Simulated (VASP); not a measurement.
The system is TiN.

```xyz
2
Lattice="0.0000 2.1190 2.1190 2.1190 0.0000 2.1190 2.1190 2.1190 0.0000" Properties=species:S:1:pos:R:3 pbc="T T T"
Ti    0.0000    0.0000    0.0000
N     2.1190    2.1190    2.1190
```

Base run:

- Program: VASP 6.6.1
- Functional: PBEsol
- Potentials or basis: VASP PAW PBE potentials, release 64 (Ti_sv, N)
- Cutoff: 600 eV
- k mesh: 9 × 9 × 9
- Occupations: fermi-dirac, width 0.02 eV
- Spin: collinear spin
- Starting moments: [1.0, 0.0] μB

Its results: pressure -6.6 GPa; net moment 0.00 μB per cell.

Question: The run is repeated on the same cell with these changes: k mesh from 9 × 9 × 9 to 5 × 5 × 5. What comes out?

Answer: Pressure -6.4 GPa; net moment -0.18 μB per cell; site moments Ti -0.15; N +0.00 μB.

Caveats: some runs use coarse meshes; the PAW data sets were made with another functional, which shifts forces and pressure a little; the cell stands under tension (at least some runs); a moment this small can come from the mesh or the smearing (at least some runs).

Run times: of two timed runs behind this (PBEsol single point; inputs of 2 atoms), the shorter needed 14 s of wall time and the longer 24 s, on one MPI rank of Intel Xeon (Emerald Rapids) or Intel Xeon 8481C. Launch command: `mpirun -np 1 vasp_std > vasp.out`. The hosts were shared, so the times are rough.
